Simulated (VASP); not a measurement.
# MnHg (Pm-3m) in VASP: notebook

The runs below take MnHg through single point, with PBE.

All numbers are computed with VASP 6.6.1; they aren't measurements. Logs are shortened: lines on timing, memory, paths and dates and some standing lists are left out, and cuts for length are marked.

### Step 1. The cell of the first run

Symmetry: Pm-3m, No. 221, cubic system. The conventional cell has a = 3.140 Å, b = 3.140 Å, c = 3.140 Å, α = 90.00°, β = 90.00°, γ = 90.00°. Mn (site symmetry m-3m) has 8 Hg at 2.72 Å and 6 Mn at 3.14 Å within 3.6 Å. Hg (site symmetry m-3m) has 8 Mn at 2.72 Å and 6 Hg at 3.14 Å within 3.6 Å.

### Step 2. Single point, PBE (15.48 Å³/atom)

The input, INCAR:

```
PREC     = Accurate       # precision mode
ENCUT    = 520            # plane-wave cutoff, eV
EDIFF    = 1E-7           # SCF threshold, eV
ISMEAR   = -1             # smearing method
SIGMA    = 0.1            # smearing width, eV
LREAL    = F              # projectors in reciprocal space
LASPH    = T              # aspherical terms in the spheres
NELM     = 80             # most SCF steps
ALGO     = Normal         # electronic algorithm
ISIF     = 2              # what is computed and relaxed
LWAVE    = F              # write WAVECAR
LCHARG   = T              # write CHGCAR
GGA      = PE             # functional
LELF     = T              # ELF
LVHAR    = T            
NBANDS   = 20             # bands
```

The input, KPOINTS:

```
Automatic mesh
0
Gamma
  10 10 10
```

The input, POSCAR:

```
MnHg
1.0
    3.1401942063      0.0000000000      0.0000000000
    0.0000000000      3.1401942063      0.0000000000
    0.0000000000      0.0000000000      3.1401942063
Mn Hg
1 1
Direct
    0.5000000000      0.5000000000      0.5000000000
    0.0000000000      0.0000000000      0.0000000000
```

Potentials or basis: VASP PAW PBE potentials, release 64 (Mn_pv, Hg).

The run is started by

```sh
$ cat potpaw_PBE.64/Mn_pv/POTCAR potpaw_PBE.64/Hg/POTCAR > POTCAR
$ mpirun -np 1 vasp_std > vasp.out
```

OUTCAR:

```text
PREC = Accurate
   ENCUT = 520
   EDIFF = 1E-7
   ISMEAR = -1
   LREAL = F
   LASPH = T
   NELM = 80
   ISIF = 2
   GGA = PE

 ion  position               nearest neighbor table
   1  0.500  0.500  0.500-   2 2.72   2 2.72   2 2.72   2 2.72   2 2.72   2 2.72   2 2.72   2 2.72

   2  0.000  0.000  0.000-   1 2.72   1 2.72   1 2.72   1 2.72   1 2.72   1 2.72   1 2.72   1 2.72

  LATTYP: Found a simple cubic cell.
 ALAT       =     3.1401942063

  Lattice vectors:

 A1 = (   3.1401942063,   0.0000000000,   0.0000000000)
 A2 = (   0.0000000000,   3.1401942063,   0.0000000000)
 A3 = (   0.0000000000,   0.0000000000,   3.1401942063)

Analysis of symmetry for initial positions (statically):
=====================================================================
 Subroutine PRICEL returns:
 Original cell was already a primitive cell.

 Routine SETGRP: Setting up the symmetry group for a
 simple cubic supercell.

 Subroutine GETGRP returns: Found 48 space group operations
 (whereof 48 operations were pure point group operations)
 out of a pool of 48 trial point group operations.

The static configuration has the point symmetry O_h .

Analysis of symmetry for dynamics (positions and initial velocities):
=====================================================================
 Subroutine PRICEL returns:
 Original cell was already a primitive cell.

 Routine SETGRP: Setting up the symmetry group for a
 simple cubic supercell.

 Subroutine GETGRP returns: Found 48 space group operations
 (whereof 48 operations were pure point group operations)
 out of a pool of 48 trial point group operations.

The dynamic configuration has the point symmetry O_h .

 Subroutine INISYM returns: Found 48 space group operations
 (whereof 48 operations are pure point group operations),
 and found     1 'primitive' translations

----------------------------------------------------------------------------------------

                                     Primitive cell

  volume of cell :      30.9649

  direct lattice vectors                    reciprocal lattice vectors
     3.140194206  0.000000000  0.000000000     0.318451642  0.000000000  0.000000000
     0.000000000  3.140194206  0.000000000     0.000000000  0.318451642  0.000000000
     0.000000000  0.000000000  3.140194206     0.000000000  0.000000000  0.318451642

  length of vectors
     3.140194206  3.140194206  3.140194206     0.318451642  0.318451642  0.318451642

  position of ions in fractional coordinates (direct lattice)
     0.500000000  0.500000000  0.500000000
     0.000000000  0.000000000  0.000000000

  ion indices of the primitive-cell ions
   primitive index   ion index
                 1           1
                 2           2

----------------------------------------------------------------------------------------

 KPOINTS: Automatic mesh

Automatic generation of k-mesh.
 Grid dimensions read from file:
 generate k-points for:   10   10   10

 Generating k-lattice:

  Cartesian coordinates                     Fractional coordinates (reciprocal lattice)
     0.031845164  0.000000000  0.000000000     0.100000000  0.000000000  0.000000000
     0.000000000  0.031845164  0.000000000     0.000000000  0.100000000  0.000000000
     0.000000000  0.000000000  0.031845164     0.000000000  0.000000000  0.100000000

  Length of vectors
     0.031845164  0.031845164  0.031845164

  Shift w.r.t. Gamma in fractional coordinates (k-lattice)
     0.000000000  0.000000000  0.000000000

 Subroutine IBZKPT returns following result:
 ===========================================

 Found     56 irreducible k-points:

 Following reciprocal coordinates:
            Coordinates               Weight
  0.000000  0.000000  0.000000      1.000000
  0.100000  0.000000  0.000000      6.000000
  0.200000  0.000000  0.000000      6.000000
  0.300000  0.000000  0.000000      6.000000
  0.400000  0.000000  0.000000      6.000000
  0.500000  0.000000  0.000000      3.000000
[... 16 lines left out ...]
  0.200000  0.100000  0.100000     24.000000
  0.300000  0.100000  0.100000     24.000000
 [... further k-points ...]
   k-points           NKPTS =     56   k-points in BZ     NKDIM =     56   number of bands    NBANDS=     20
   number of dos      NEDOS =    301   number of ions     NIONS =      2
   total plane-waves  NPLWV =  13824
   dimension x,y,z NGX =    24 NGY =   24 NGZ =   24
   dimension x,y,z NGXF=    48 NGYF=   48 NGZF=   48
   ions per type =               1   1
   NGX,Y,Z   is equivalent  to a cutoff of  12.71, 12.71, 12.71 a.u.
   NGXF,Y,Z  is equivalent  to a cutoff of  25.41, 25.41, 25.41 a.u.
 SYSTEM =  unknown system
   PREC   = accura    normal or accurate (medium, high low for compatibility)
   ISTART =      0    job   : 0-new  1-cont  2-samecut
   ICHARG =      2    charge: 1-file 2-atom 10-const
   ISPIN  =      1    spin polarized calculation?
   LNONCOLLINEAR =      F non collinear calculations
   LSORBIT =      F    spin-orbit coupling
   LASPH  =      T    aspherical Exc in radial PAW
   ENCUT  =  520.0 eV  38.22 Ry    6.18 a.u.   5.84  5.84  5.84*2*pi/ulx,y,z
   NELM   =     80;   NELMIN=  2; NELMDL= -5     # of ELM steps
   EDIFF  = 0.1E-06   stopping-criterion for ELM
   LREAL  =      F    real-space projection
   EDIFFG = 0.1E-05   stopping-criterion for IOM
   NSW    =      0    number of steps for IOM
   IBRION =     -1    ionic relax: 0-MD 1-quasi-New 2-CG
   NFREE  =      0    steps in history (QN), initial steepest desc. (CG)
   ISIF   =      2    stress and relaxation
   ISYM   =      2    0-nonsym 1-usesym 2-fastsym
   POTIM  = 0.5000    time-step for ionic-motion
   TEBEG  =    0.0;   TEEND  =   0.0 temperature during run
   PSTRESS=    0.0 pullay stress
   NELECT =      25.0000    total number of electrons
   NUPDOWN=      -1.0000    fix difference up-down
   EMIN   =  10.00;   EMAX   =-10.00  energy-range for DOS
   EFERMI =   0.00;   METHOD = LEGACY
   ISMEAR =    -1;   SIGMA  =   0.10  broadening in eV -4-tet -1-fermi 0-gaus
   EFERMI_NEDOS =   21; number of points for ismear=-14 and -15
   IALGO  =     38    algorithm
   IMIX   =      4    mixing-type and parameters
     AMIX     =   0.40;   BMIX     =  1.00
     AMIX_MAG =   1.60;   BMIX_MAG =  1.00
  volume/ion in A,a.u.               =      15.48       104.48
  Fermi-wavevector in a.u.,A,eV,Ry     =   1.524398  2.880694 31.617066  2.323789
  Thomas-Fermi vector in A             =   2.632710
   LORBIT       =      0    0 simple, 1 ext, 2 COOP (PROOUT), +10 PAW based schemes
   GGA     = PE    functional components
   LHFCALC =     F    Hartree Fock is set to
   AEXX    =    0.0000 exact exchange contribution
   IVDW    =     0    specifies the selected vdW correction
   LEPSILON=     F    determine dielectric tensor
   LRPA    =     F    only Hartree local field effects (RPA)
 non-spin polarized calculation
  energy-cutoff  :      520.00
  volume of cell :       30.96
 maximum number of plane-waves:       860
 NGX is ok and might be reduce to    24
   NGX = 11   NGY = 11   NGZ = 11

 number of electron      24.9999968 magnetization

 Free energy of the ion-electron system (eV)
  ---------------------------------------------------
  ext. energy  EPLUGINS =         0.00000000
  ---------------------------------------------------
  free energy    TOTEN  =        -7.35207891 eV

  energy without entropy =       -7.21711336  energy(sigma->0) =       -7.28459614

 E-fermi :   6.4069     XC(G=0): -12.6395

 val. band max:        6.3987343642   @ k =   0.5000   0.2000   0.1000
 cond. band min:       6.4107171038   @ k =   0.3000   0.2000   0.2000
 fundamental gap:      0.0119827396
 Fermi energy:         6.4068897923

 k-point     1 :       0.0000    0.0000    0.0000
  band No.  band energies     occupation
      1     -41.2533      2.00000
      2     -41.2533      2.00000
      3     -41.2533      2.00000
      4      -3.6398      2.00000
      5      -2.1498      2.00000
      6      -2.1498      2.00000
[... 12 lines left out ...]
     19      20.1921      0.00000
     20      20.1921      0.00000

 k-point     2 :       0.1000    0.0000    0.0000
  band No.  band energies     occupation
      1     -41.2568      2.00000
      2     -41.2531      2.00000
      3     -41.2531      2.00000
      4      -3.4628      2.00000
      5      -2.1172      2.00000
      6      -2.0518      2.00000
[... 12 lines left out ...]
     19      20.1871      0.00000
     20      21.0729      0.00000

 k-point     3 :       0.2000    0.0000    0.0000
  band No.  band energies     occupation
      1     -41.2659      2.00000
      2     -41.2525      2.00000
      3     -41.2525      2.00000
      4      -2.9922      2.00000
      5      -2.0296      2.00000
      6      -1.7263      2.00000
[... 12 lines left out ...]
     19      20.1736      0.00000
     20      23.7066      0.00000

 k-point     4 :       0.3000    0.0000    0.0000
  band No.  band energies     occupation
      1     -41.2773      2.00000
      2     -41.2519      2.00000
      3     -41.2519      2.00000
      4      -2.4602      2.00000
      5      -1.9167      2.00000
      6      -1.0260      2.00000
[... 12 lines left out ...]
     19      20.1564      0.00000
     20      22.8838      0.00000

 k-point     5 :       0.4000    0.0000    0.0000
  band No.  band energies     occupation
      1     -41.2864      2.00000
      2     -41.2514      2.00000
      3     -41.2514      2.00000
      4      -2.1246      2.00000
      5      -1.8211      2.00000
      6      -0.9320      2.00000
[... 12 lines left out ...]
     19      20.1417      0.00000
     20      21.7002      0.00000

 k-point     6 :       0.5000    0.0000    0.0000
  band No.  band energies     occupation
      1     -41.2899      2.00000
      2     -41.2512      2.00000
      3     -41.2512      2.00000
      4      -2.0163      2.00000
      5      -1.7835      2.00000
      6      -0.9731      2.00000
[... 12 lines left out ...]
     19      20.1359      0.00000
     20      20.5342      0.00000

 k-point     7 :       0.1000    0.1000    0.0000
  band No.  band energies     occupation
      1     -41.2568      2.00000
      2     -41.2563      2.00000
      3     -41.2528      2.00000
      4      -3.2876      2.00000
      5      -2.0526      2.00000
      6      -1.9898      2.00000
[... 12 lines left out ...]
     19      21.0333      0.00000
     20      21.1194      0.00000
[... 277 lines left out ...]
 k-point    20 :       0.5000    0.4000    0.0000
  band No.  band energies     occupation
      1     -41.2853      2.00000
      2     -41.2816      2.00000
      3     -41.2482      2.00000
      4      -2.2167      2.00000
      5      -1.8872      2.00000
      6      -1.1339      2.00000
[... 12 lines left out ...]
     19      20.0345      0.00000
     20      20.5113      0.00000

 k-point    21 :       0.5000    0.5000    0.0000
  band No.  band energies     occupation
      1     -41.2849      2.00000
      2     -41.2849      2.00000
      3     -41.2479      2.00000
      4      -2.3068      2.00000
      5      -1.8888      2.00000
      6      -1.1504      2.00000
[... 12 lines left out ...]
     19      19.8865      0.00000
     20      20.7785      0.00000

 k-point    22 :       0.1000    0.1000    0.1000
  band No.  band energies     occupation
      1     -41.2568      2.00000
      2     -41.2561      2.00000
      3     -41.2561      2.00000
      4      -3.1123      2.00000
      5      -1.9606      2.00000
      6      -1.9606      2.00000
[... 12 lines left out ...]
     19      21.1286      0.00000
     20      21.1286      0.00000

 k-point    23 :       0.2000    0.1000    0.1000
  band No.  band energies     occupation
      1     -41.2654      2.00000
      2     -41.2558      2.00000
      3     -41.2556      2.00000
      4      -2.6590      2.00000
      5      -1.8820      2.00000
      6      -1.6551      2.00000
[... 12 lines left out ...]
     19      21.0775      0.00000
     20      22.7786      0.00000

 k-point    24 :       0.3000    0.1000    0.1000
  band No.  band energies     occupation
      1     -41.2765      2.00000
      2     -41.2550      2.00000
      3     -41.2549      2.00000
      4      -2.1839      2.00000
      5      -1.7799      2.00000
      6      -1.1990      2.00000
[... 12 lines left out ...]
     19      20.9119      0.00000
     20      21.4776      0.00000

 [... further k-points ...]

------------------------ aborting loop because EDIFF is reached ----------------------------------------

  FORCE on cell =-STRESS in cart. coord.  units (eV):
  Direction    XX          YY          ZZ          XY          YZ          ZX
  --------------------------------------------------------------------------------------
  -------------------------------------------------------------------------------------
  Total        0.5482059      0.5482059      0.5482059      0.0000000      0.0000000      0.0000000
  in kB       28.3651270     28.3651270     28.3651270      0.0000000      0.0000000      0.0000000
  external PRESSURE =      28.3651270 kB  Pullay stress =       0.0000000 kB

 VOLUME and BASIS-vectors are now :
 -----------------------------------------------------------------------------
  energy-cutoff  :      520.00
  volume of cell :       30.96
      direct lattice vectors                 reciprocal lattice vectors
     3.140194206  0.000000000  0.000000000     0.318451642  0.000000000  0.000000000
     0.000000000  3.140194206  0.000000000     0.000000000  0.318451642  0.000000000
     0.000000000  0.000000000  3.140194206     0.000000000  0.000000000  0.318451642

 POSITION                                       TOTAL-FORCE (eV/Angst)
 -----------------------------------------------------------------------------------
      1.57010      1.57010      1.57010         0.000000      0.000000      0.000000
      0.00000      0.00000      0.00000         0.000000      0.000000      0.000000
 -----------------------------------------------------------------------------------
    total drift:                                0.000000      0.000000     -0.000000

  FREE ENERGIE OF THE ION-ELECTRON SYSTEM (eV)
  ---------------------------------------------------
  free  energy   TOTEN  =        -7.3520789114 eV

  energy  without entropy=       -7.2171133634  energy(sigma->0) =       -7.28459614
```

It took 37 s on 1 thread of Intel Xeon 8259CL, shared host; peak memory 0.16 GiB.

What came out:

- Free energy: -7.3521 eV
- Pressure: 2.8 GPa
- Band gap on the k mesh: zero (an odd number of electrons rules out a gap without spin polarisation)

Levels at points of the mesh, in eV from the Fermi level:
```tsv
k point	band 8	band 9	band 10	band 11	band 12	band 13	band 14	band 15	band 16	band 17
(0.00, 0.00, 0.00)	-6.93	-6.93	-0.84	-0.84	0.37	0.37	0.37	6.37	6.37	6.37
(0.50, 0.00, 0.00)	-6.75	-4.80	-4.46	-1.41	-0.73	-0.73	0.07	0.95	12.43	12.43
(0.50, 0.50, 0.00)	-6.14	-3.41	-1.18	-1.18	-0.52	0.31	0.31	0.59	3.17	5.49
(0.50, 0.50, 0.50)	-6.10	-2.43	-2.43	-2.43	0.62	0.62	1.87	6.08	6.08	6.08
```

Caveat: spin-orbit coupling is left out, which moves the levels of the heavy elements; the run has no spin polarisation.

(Continued in part 2 of 2.)
